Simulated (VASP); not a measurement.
Te2Pt, 3 atoms in the cell. The cell holds a slab with vacuum, 3 atoms: a = 4.133 Å, b = 4.133 Å, c = 31.438 Å, α = 90.00°, β = 90.00°, γ = 120.00°. 

* Program: VASP 6.6.1
* Task: single point
* Functional: PBE
* Dispersion: D3(BJ)
* Potentials or basis: VASP PAW PBE potentials, release 64 (Te, Pt)
* Cutoff: 400 eV
* k mesh: 9 × 9 × 1
* Occupations: gaussian, width 0.02 eV
* Spin: no spin polarisation
* Dipole correction: yes
* Further INCAR settings: ALGO = Normal; EDIFF = 1e-06; NBANDS = 18; NELMDL = -8

Potentials or basis: VASP PAW PBE potentials, release 64 (Te, Pt).

Run with:

```console
$ cat potpaw_PBE.64/Te/POTCAR potpaw_PBE.64/Pt/POTCAR > POTCAR
$ mpirun -np 1 vasp_std > vasp.out
```

Hardware: 1 thread of Intel(R) Xeon(R) Processor (Emerald Rapids) (shared host).

Question: How long does it take, and how much memory?

Answer: Wall time 80 s on 1 thread of Intel(R) Xeon(R) Processor (Emerald Rapids) (shared host), peak memory 0.45 GiB. Counts: scf iterations 24, k points 12.
